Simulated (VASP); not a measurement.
# Ni (R-3m) in VASP: single point with PBE

Aim: the single point of Ni with PBE.

Program: VASP 6.6.1. These are calculated values, not measurements. Logs are shortened: lines on timing, memory, paths and dates and some standing lists are left out, and cuts for length are marked.

### Step 1. The cell of the first run

Symmetry: R-3m, No. 166, trigonal system. The conventional cell has a = 2.561 Å, b = 2.561 Å, c = 12.566 Å, α = 90.00°, β = 90.00°, γ = 120.00°. Within 3.3 Å of Ni (site symmetry 3m) lie 12 Ni at 2.51 to 2.62 Å.

### Step 2. Single point, PBE, collinear spin, ferromagnetic start (atoms taken out)

Input file INCAR:

```
ALGO = Normal
EDIFF = 1E-6
ENCUT = 600
GGA = PE
GGA_COMPAT = F
ISIF = 2
ISMEAR = 0
ISPIN = 2
LASPH = T
LCHARG = F
LMAXMIX = 4
LORBIT = 11
LREAL = F
LWAVE = F
MAGMOM = 0.2 0.2
NBANDS = 21
NELM = 200
PREC = Accurate
SIGMA = 0.1
```

Input file KPOINTS:

```
k-points
0
Gamma
  12 12 12
```

Input file POSCAR:

```
Ni
1.0
    1.2804839901      0.7392877764      4.1885837494
   -1.2804839901      0.7392877764      4.1885837494
    0.0000000000     -1.4785755527      4.1885837494
Ni
2
Direct
    0.7473725518      0.7473725518      0.7473725518
    0.2526274482      0.2526274482      0.2526274482
```

Potentials or basis: VASP PAW PBE potentials, release 64 (Ni).

Run with:

```
> cat potpaw_PBE.64/Ni/POTCAR > POTCAR
> mpirun -np 1 vasp_std > vasp.out
```

OUTCAR:

```text
EDIFF = 1E-6
   ENCUT = 600
   GGA = PE
   ISIF = 2
   ISMEAR = 0
   ISPIN = 2
   LASPH = T
   LORBIT = 11
   LREAL = F
   NELM = 200
   PREC = Accurate

 ion  position               nearest neighbor table
   1  0.747  0.747  0.747-   2 2.51   2 2.51   2 2.51   2 2.62   2 2.62   2 2.62
   2  0.253  0.253  0.253-   1 2.51   1 2.51   1 2.51   1 2.62   1 2.62   1 2.62

  LATTYP: Found a trigonal (rhomboedric) cell.
 ALAT       =     4.4418936830
 COS(alpha) =     0.8337958045

  Lattice vectors:

 A1 = (   1.2804839901,   0.7392877764,   4.1885837494)
 A2 = (  -1.2804839901,   0.7392877764,   4.1885837494)
 A3 = (   0.0000000000,  -1.4785755527,   4.1885837494)

Analysis of symmetry for initial positions (statically):
=====================================================================
 Subroutine PRICEL returns:
 Original cell was already a primitive cell.

 Routine SETGRP: Setting up the symmetry group for a
 trigonal (rhombohedral) supercell.

 Subroutine GETGRP returns: Found 12 space group operations
 (whereof 12 operations were pure point group operations)
 out of a pool of 12 trial point group operations.

The static configuration has the point symmetry D_3d.

Analysis of symmetry for dynamics (positions and initial velocities):
=====================================================================
 Subroutine PRICEL returns:
 Original cell was already a primitive cell.

 Routine SETGRP: Setting up the symmetry group for a
 trigonal (rhombohedral) supercell.

 Subroutine GETGRP returns: Found 12 space group operations
 (whereof 12 operations were pure point group operations)
 out of a pool of 12 trial point group operations.

The dynamic configuration has the point symmetry D_3d.

Analysis of structural, dynamic, and magnetic symmetry:
=====================================================================
 Subroutine PRICEL returns:
 Original cell was already a primitive cell.

 Routine SETGRP: Setting up the symmetry group for a
 trigonal (rhombohedral) supercell.

 Subroutine GETGRP returns: Found 12 space group operations
 (whereof 12 operations were pure point group operations)
 out of a pool of 12 trial point group operations.

The overall configuration has the point symmetry D_3d.

 Subroutine INISYM returns: Found 12 space group operations
[... 113 lines left out ...]
   EFERMI_NEDOS =   21; number of points for ismear=-14 and -15
   IALGO  =     38    algorithm
   IMIX   =      4    mixing-type and parameters
     AMIX     =   0.40;   BMIX     =  1.00
     AMIX_MAG =   1.60;   BMIX_MAG =  1.00
  volume/ion in A,a.u.               =      11.90        80.27
  Fermi-wavevector in a.u.,A,eV,Ry     =   1.545075  2.919768 32.480583  2.387256
  Thomas-Fermi vector in A             =   2.650505
   LORBIT       =     11    0 simple, 1 ext, 2 COOP (PROOUT), +10 PAW based schemes
   GGA     = PE    functional components
   LHFCALC =     F    Hartree Fock is set to
   AEXX    =    0.0000 exact exchange contribution
   IVDW    =     0    specifies the selected vdW correction
   LEPSILON=     F    determine dielectric tensor
   LRPA    =     F    only Hartree local field effects (RPA)
 spin polarized calculation
 Gauss-broadening in eV      SIGMA  =   0.10
  energy-cutoff  :      600.00
  volume of cell :       23.79
 maximum number of plane-waves:       814
   NGX = 17   NGY = 17   NGZ = 17

 number of electron      20.0000007 magnetization       1.3582201

 Free energy of the ion-electron system (eV)
  ---------------------------------------------------
  ext. energy  EPLUGINS =         0.00000000
  ---------------------------------------------------
  free energy    TOTEN  =       -10.84169405 eV

  energy without entropy =      -10.82376338  energy(sigma->0) =      -10.83272871

 E-fermi :   8.1816     XC(G=0): -12.7355

 val. band max:        8.1805977593   @ k =  -0.2500   0.3333   0.1667
 cond. band min:       8.1830895515   @ k =   0.3333   0.3333   0.2500
 fundamental gap:      0.0024917922
 Fermi energy:         8.1815936426

 spin component 1

 k-point     1 :       0.0000    0.0000    0.0000
  band No.  band energies     occupation
      1      -0.2353      1.00000
      2       3.7634      1.00000
      3       5.9039      1.00000
      4       5.9039      1.00000
      5       5.9045      1.00000
      6       5.9422      1.00000
[... 565 lines left out ...]
     20      33.8586      0.00000
     21      36.2806      0.00000

 [... further k-points ...]

 spin component 2

 k-point     1 :       0.0000    0.0000    0.0000
  band No.  band energies     occupation
      1      -0.2786      1.00000
      2       4.2332      1.00000
      3       6.6130      1.00000
      4       6.6130      1.00000
      5       6.7157      1.00000
      6       6.7247      1.00000
[... 565 lines left out ...]
     20      33.8663      0.00000
     21      36.3229      0.00000

 [... further k-points ...]

------------------------ aborting loop because EDIFF is reached ----------------------------------------

  FORCE on cell =-STRESS in cart. coord.  units (eV):
  Direction    XX          YY          ZZ          XY          YZ          ZX
  --------------------------------------------------------------------------------------
  -------------------------------------------------------------------------------------
  Total       -1.9875694     -1.9875694     -2.0230013      0.0000000     -0.0000000     -0.0000000
  in kB     -133.8525829   -133.8525829   -136.2387354      0.0000000     -0.0000000     -0.0000000
  external PRESSURE =    -134.6479671 kB  Pullay stress =       0.0000000 kB

 VOLUME and BASIS-vectors are now :
 -----------------------------------------------------------------------------
  energy-cutoff  :      600.00
  volume of cell :       23.79
      direct lattice vectors                 reciprocal lattice vectors
     1.280483990  0.739287776  4.188583749     0.390477354  0.225442205  0.079581394
    -1.280483990  0.739287776  4.188583749    -0.390477354  0.225442205  0.079581394
     0.000000000 -1.478575553  4.188583749     0.000000000 -0.450884411  0.079581394

 POSITION                                       TOTAL-FORCE (eV/Angst)
 -----------------------------------------------------------------------------------
      0.00000      0.00000      9.39130         0.000000      0.000000      0.387287
      0.00000      0.00000      3.17445         0.000000     -0.000000     -0.387287
 -----------------------------------------------------------------------------------
    total drift:                               -0.000000     -0.000000      0.000000

  FREE ENERGIE OF THE ION-ELECTRON SYSTEM (eV)
  ---------------------------------------------------
  free  energy   TOTEN  =       -10.8416940471 eV

  energy  without entropy=      -10.8237633792  energy(sigma->0) =      -10.83272871

 total charge

# of ion       s       p       d       tot
------------------------------------------
    1        0.464   0.426   8.279   9.168
    2        0.464   0.426   8.279   9.168
--------------------------------------------------
tot          0.928   0.852  16.557  18.337

 magnetization (x)

# of ion       s       p       d       tot
------------------------------------------
    1       -0.006  -0.025   0.731   0.700
    2       -0.006  -0.025   0.731   0.700
--------------------------------------------------
tot         -0.012  -0.050   1.462   1.400
```

stdout:

```text
POSCAR found type information on POSCAR Ni
 POSCAR found :  1 types and       2 ions
 scaLAPACK will be used
 LDA part: xc-table for (Slater+PW92), standard interpolation
 POSCAR, INCAR and KPOINTS ok, starting setup
 FFT: planning ... GRIDC
 FFT: planning ... GRID_SOFT
 FFT: planning ... GRID
 WAVECAR not read
 entering main loop
```

Wall time 16 min (1 thread of Oxide Virtual Turin-like, shared host); peak memory 0.31 GiB.

What came out:

```
Free energy                                           : -10.8417 eV
Pressure                                              : -13.5 GPa
Largest force                                         : 0.387 eV/Å
Net moment                                            : 1.36 μB per cell
Site moments                                          : Ni +0.70 μB
Valence electrons inside the program's atomic spheres : Ni 9.17
```

Forces in eV/Å, atoms in the order of the input:
```
Ni   0.000  0.000  0.387
Ni   0.000  0.000 -0.387
```

Stress tensor (GPa, compression positive):
```
-13.39   0.00   0.00
  0.00 -13.39   0.00
  0.00   0.00 -13.62
```

Levels at points of the mesh, in eV from the Fermi level:
Spin up:
| k point | band 9 | band 10 | band 11 | band 12 | band 13 | band 14 |
| --- | --- | --- | --- | --- | --- | --- |
| (0.00, 0.00, 0.00) | -1.22 | -0.67 | -0.67 | -0.13 | 4.99 | 21.51 |
| (0.50, 0.00, 0.00) | -0.63 | -0.61 | 1.97 | 2.06 | 7.62 | 8.05 |
| (0.50, 0.50, 0.00) | -0.58 | -0.57 | -0.12 | 2.40 | 5.03 | 8.42 |
| (0.50, 0.50, 0.50) | -1.21 | -1.21 | -1.11 | -1.11 | 13.07 | 13.90 |
Spin down:
```csv
k point,band 6,band 7,band 8,band 9,band 10,band 11,band 12,band 13
"(0.00, 0.00, 0.00)",-1.46,-1.46,-0.59,-0.59,-0.20,0.15,0.15,5.43
"(0.50, 0.00, 0.00)",-1.54,-0.91,-0.68,0.19,0.22,2.35,2.44,7.81
"(0.50, 0.50, 0.00)",-0.21,0.05,0.13,0.15,0.36,0.37,2.35,5.48
"(0.50, 0.50, 0.50)",-1.34,-1.29,-1.29,-0.53,-0.53,-0.38,-0.38,13.19
```

Caveat: the cell differs from its parent crystal (atoms taken out); the cell stands under tension.
